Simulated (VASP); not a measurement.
Set up this calculation in VASP 6.6.1, as the native input.

```
Task                   : single point
Functional             : revPBE
Potentials or basis    : VASP PAW PBE potentials, release 64 (Zn, Hg)
Cutoff                 : 520 eV
k mesh                 : 5 × 5 × 3, shifted
Occupations            : fermi-dirac, width 0.1 eV
Spin                   : no spin polarisation
Dipole correction      : no
Further INCAR settings : ALGO = Fast; EDIFF = 1e-06; NBANDS = 32
```

The structure of ZnHg lies in POSCAR:

```
ZnHg
1.0
    2.0075271800      3.4576257100      0.0510480000
   -2.0896321600      3.5050291400      0.0376859200
    0.0214045800      0.0820689100      6.0381375900
Zn Hg
2 2
Direct
    0.3306830000      0.3349980000      0.9984630000
    0.6601310000      0.6704250000      0.5039810000
    0.3381520000      0.3436890000      0.3864410000
    0.6678010000      0.6652040000      0.8845700000
```

These files were run (other wordings do the same):

INCAR

```
SYSTEM = ZnHg
PREC = Accurate ; ENCUT = 520
EDIFF = 1E-6 ; ISMEAR = -1
SIGMA = 0.1 ; LREAL = .False.
LASPH = .True. ; NELM = 100
ALGO = Fast ; ISIF = 2
LWAVE = .False. ; LCHARG = .False.
GGA = RE ; NBANDS = 32
```

KPOINTS

```
Automatic mesh
0
Gamma
  5 5 3
  0 0.5 0.5
```

Potentials or basis: VASP PAW PBE potentials, release 64 (Zn, Hg).

Command:

```console
$ cat potpaw_PBE.64/Zn/POTCAR potpaw_PBE.64/Hg/POTCAR > POTCAR
$ mpirun -np 1 vasp_std > vasp.out
```

It gave:

```json
{
 "Pressure": "23.6 GPa",
 "Largest force": "2.031 eV/Å",
 "Band gap on the k mesh": "zero (bands 24 and 25 overlap by 3.61 eV)"
}
```

Caveat: the cell stands under pressure; the PAW data sets were made with another functional, which shifts forces and pressure a little; spin-orbit coupling is left out, which moves the levels of the heavy elements.

Run time: 69 s on 1 thread of Intel(R) Xeon(R) Platinum 8559C (Emerald Rapids), on a shared host, peak memory 0.25 GiB.
